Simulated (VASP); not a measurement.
Set up this calculation in VASP 6.6.1, as the native input.

| Quantity | Value |
| --- | --- |
| Task | single point |
| Functional | PBE |
| Dispersion | D3(BJ) |
| Potentials or basis | VASP PAW PBE potentials, release 64 (H, Si, Ti_sv, Cl) |
| Cutoff | 400 eV |
| k mesh | 1 × 1 × 1 |
| Occupations | fermi-dirac, width 0.05 eV |
| Spin | no spin polarisation |
| Dipole correction | no |
| Further INCAR settings | LREAL = Auto; ALGO = Normal; EDIFF = 1e-06; NBANDS = 88; NELMDL = -8 |

The structure of TiSi20H10Cl4 lies in POSCAR:

```
TiSi20H10Cl4
1.0
    7.6791800000      0.0000000000      0.0000000000
    0.0000000000      7.6791800000      0.0000000000
    0.0000000000      0.0000000000     22.2543620000
H Si Ti Cl
10 20 1 4
Direct
    0.4093926695      0.0000000000      0.0449350109
    0.0906086327      0.0000000000      0.0449350109
    0.9093939718      0.0000000000      0.0449350109
    0.5906099349      0.0000000000      0.0449350109
    0.4093926695      0.5000013022      0.0449350109
    0.0906086327      0.5000013022      0.0449350109
    0.9093939718      0.5000013022      0.0449350109
    0.5906099349      0.5000013022      0.0449350109
    0.2211434033      0.4359319615      0.3801726601
    0.7514734646      0.4419482288      0.3822037226
    0.2500006511      0.0000000000      0.0838262629
    0.7500019533      0.0000000000      0.0838262629
    0.2500006511      0.5000013022      0.0838262629
    0.7500019533      0.5000013022      0.0838262629
    0.2498834511      0.2533994515      0.1372629779
    0.7499628867      0.2531129626      0.1371506404
    0.2499485622      0.7507572423      0.1490000028
    0.7500149756      0.7509525757      0.1489910158
   -0.0006380890      0.2482035842      0.1956021026
    0.5001445467      0.2480733620      0.1957009597
   -0.0001432445      0.7327084402      0.2090421644
    0.5000403689      0.7328647069      0.2090601384
   -0.0000781333      0.0089332455      0.2571540806
    0.4999622356      0.0088811566      0.2572304701
   -0.0006901779      0.4874609008      0.2670981985
    0.5004961467      0.4879036564      0.2677003277
    0.2499615844      0.1142960577      0.3061646971
    0.7498456866      0.1153248133      0.3055401004
    0.2483858954      0.4096791585      0.3132734158
    0.7501191533      0.4120361809      0.3162571005
    0.4671462318      0.7991478257      0.4855767153
    0.4045223579      0.5356952175      0.4575732164
    0.7291533731      0.8606127217      0.4540997401
    0.2769957209      0.9894546032      0.4529224428
    0.4680447652      0.7964261809      0.5833597926
```

The input as run:

INCAR

```
SYSTEM = TiSi20H10Cl4
  PREC = Accurate
  ENCUT = 400
  EDIFF = 1E-6
  ISMEAR = -1
  SIGMA = 0.05
  LREAL = Auto
  LASPH = .TRUE.
  NELM = 120
  ALGO = Normal
  ISIF = 2
  LWAVE = .FALSE.
  LCHARG = .TRUE.
  GGA = PE
  IVDW = 12
  LELF = .TRUE.
  LVHAR = .TRUE.
  NBANDS = 88
  GGA_COMPAT = .FALSE.
  NELMDL = -8
```

KPOINTS

```
Automatic mesh
0
G
  1 1 1
  0 0 0
```

Potentials or basis: VASP PAW PBE potentials, release 64 (H, Si, Ti_sv, Cl).

Command:

```sh
$ cat potpaw_PBE.64/H/POTCAR potpaw_PBE.64/Si/POTCAR potpaw_PBE.64/Ti_sv/POTCAR potpaw_PBE.64/Cl/POTCAR > POTCAR
$ mpirun -np 1 vasp_gam > vasp.out
```

It gave:

| Quantity | Value |
| --- | --- |
| Largest force | 1.856 eV/Å |
| Dispersion energy per atom | -0.167 eV |

Caveat: the k points lie up to 0.82 Å⁻¹ apart, too coarse for converged energies, forces and pressures; there is no dipole correction, which matters where the two faces differ.

Run time: 6.9 min on 1 thread of Intel(R) Xeon(R) Processor (Emerald Rapids), on a shared host, peak memory 0.73 GiB.
